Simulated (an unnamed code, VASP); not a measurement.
## Two plane-wave programs on ZnF

File INCAR:

```
ALGO = Normal ; EDIFF = 1E-6
ENCUT = 600 ; GGA = PE
GGA_COMPAT = False ; ISIF = 2
ISMEAR = 0 ; ISPIN = 2
LASPH = True ; LCHARG = True
LELF = True ; LORBIT = 11
LREAL = False ; LVHAR = True
LWAVE = False ; MAGMOM = 0 1
NBANDS = 20 ; NELM = 200
PREC = Accurate ; SIGMA = 0.1
```

Contents of KPOINTS:

```
k-points
0
Gamma
  6 6 6
```

Contents of POSCAR:

```
ZnF
1.0
    0.0000000000      2.4541159542      2.6192527287
    2.3073277102      0.0000000000      2.6192527287
    2.3073277102      2.4541159542      0.0000000000
Zn F
1 1
Direct
    0.0000000000      0.0000000000      0.0000000000
    0.5000000000      0.5000000000      0.5000000000
```

Input for the unnamed code:

```yaml
crystal:
  lattice:
    - [0.0, 2.4541159542, 2.6192527287]
    - [2.3073277102, 0.0, 2.6192527287]
    - [2.3073277102, 2.4541159542, 0.0]
  atoms:
    - { symbol: Zn, position: [0.0, 0.0, 0.0] }
    - { symbol: F, position: [0.5, 0.5, 0.5], spin: 1.0 }
basis:
  ecutwfc: 420
kpoints:
  mp_grid: { grid: [6, 6, 6] }
hamiltonian:
  xc: pbe
scf:
  occupations: { method: gaussian, width: 0.1 }
  lower_state_search: "off"
output:
  forces: true
  stress: true
  eigenvalues: true
  populations: true
magnetization:
  spin_polarized: true
```

Alike in both runs: task single point; functional PBE; k mesh 6 × 6 × 6; occupations gaussian, width 0.1 eV; collinear spin.

|  | VASP | unnamed code |
| --- | --- | --- |
| version | VASP 6.6.1 | unnamed code |
| potentials or method | VASP PAW PBE potentials, release 64 (Zn, F), cutoff 600 eV | scalar-relativistic, plane waves, PAW |
| valence electrons in the cell | 19 | 19 |

```csv
,VASP,unnamed code,unnamed code less VASP
gap on the k mesh at the Fermi level (eV),none,none,-
pressure (GPa),-1.0,-0.8,+0.18
"traceless stress, the component that is largest in VASP (GPa)",-1.42,-1.49,-0.077
net moment per atom (μB),0.00,0.00,0.000
```

A gap of «none» marks a metal or a gap that the smearing closes. The functional is the same, so the differences come from potentials, cutoffs and numerics. The unnamed code's warnings: seeded moment not kept.

The k mesh is coarse, so the values compare programs but aren't converged.

How long it took:

|  | unnamed code | VASP |
| --- | --- | --- |
| wall time | 6.7 s | not given |
| run on | 1 thread | 1 core |
| processor | Intel Xeon Platinum 8259CL (Skylake/Cascade Lake) | Intel Xeon Platinum 8259CL (Skylake/Cascade Lake) |
| launch command | `dft run input.yaml --threads 1 --pin off --max-ram 2560MiB --backend cpu --events-out ev --progress --plain --runs-dir out` | `mpirun -np 1 vasp_std > vasp.out` |

Each time is that of a single run on a host shared with other jobs, which can slow it. A time includes anything else that the run computed. The unnamed code was a development build.
